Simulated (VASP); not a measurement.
Set up this calculation in VASP 6.6.1, as the native input.

| Item | Value |
| --- | --- |
| Task | single point |
| Functional | r2SCAN |
| Potentials or basis | VASP PAW PBE potentials, release 64 (In_d, Sb) |
| Cutoff | 520 eV |
| k mesh | 10 × 10 × 10 |
| Occupations | fermi-dirac, width 0.1 eV |
| Spin | no spin polarisation |
| Dipole correction | no |
| Further INCAR settings | ALGO = Normal; EDIFF = 1e-07; NBANDS = 16 |

InSb:

```
CELL_PARAMETERS angstrom
0.00000 3.27812 3.27812
3.27812 0.00000 3.27812
3.27812 3.27812 0.00000
ATOMIC_POSITIONS crystal
In 0.00000 0.00000 0.00000
Sb 0.75000 0.75000 0.75000
```

One way to write it, as run:

POSCAR

```
InSb
1.0
    0.0000000000      3.2781156795      3.2781156795
    3.2781156795      0.0000000000      3.2781156795
    3.2781156795      3.2781156795      0.0000000000
In Sb
1 1
Direct
    0.0000000000      0.0000000000      0.0000000000
    0.7500000000      0.7500000000      0.7500000000
```

INCAR.step1

```
PREC = Accurate ; ENCUT = 520
ISMEAR = -1 ; SIGMA = 0.1
LREAL = F ; LASPH = T
NELM = 60 ; NBANDS = 16
GGA = PE ; ALGO = Normal
EDIFF = 1E-4 ; LWAVE = T
LCHARG = F
```

INCAR.step2

```
PREC = Accurate ; ENCUT = 520
EDIFF = 1E-7 ; ISMEAR = -1
SIGMA = 0.1 ; LREAL = F
LASPH = T ; NELM = 60
ALGO = Normal ; ISIF = 2
LWAVE = F ; LCHARG = T
METAGGA = R2SCAN ; LMIXTAU = T
LELF = T ; LVHAR = T
NBANDS = 16 ; ISTART = 1
```

KPOINTS

```
Automatic mesh
0
Gamma
  10 10 10
```

Potentials or basis: VASP PAW PBE potentials, release 64 (In_d, Sb).

Command:

```sh
$ cat potpaw_PBE.64/In_d/POTCAR potpaw_PBE.64/Sb/POTCAR > POTCAR
$ cp INCAR.step1 INCAR
$ mpirun -np 1 vasp_std > vasp.out
$ cp INCAR.step2 INCAR
$ mpirun -np 1 vasp_std > vasp.out
```

It gave:

The pressure is 0.0 GPa and the band gap on the k mesh is 0.02 eV.

Caveat: the smearing spreads over this small gap; semilocal functionals underestimate gaps, and a narrow one can read as zero; the PAW data sets were made with another functional, which shifts forces and pressure a little; spin-orbit coupling is left out, which moves the levels of the heavy elements.

Wall time 2.3 min on 1 thread of Intel(R) Xeon(R) Platinum 8488C (Sapphire Rapids), with other jobs on the host, peak memory 0.25 GiB.
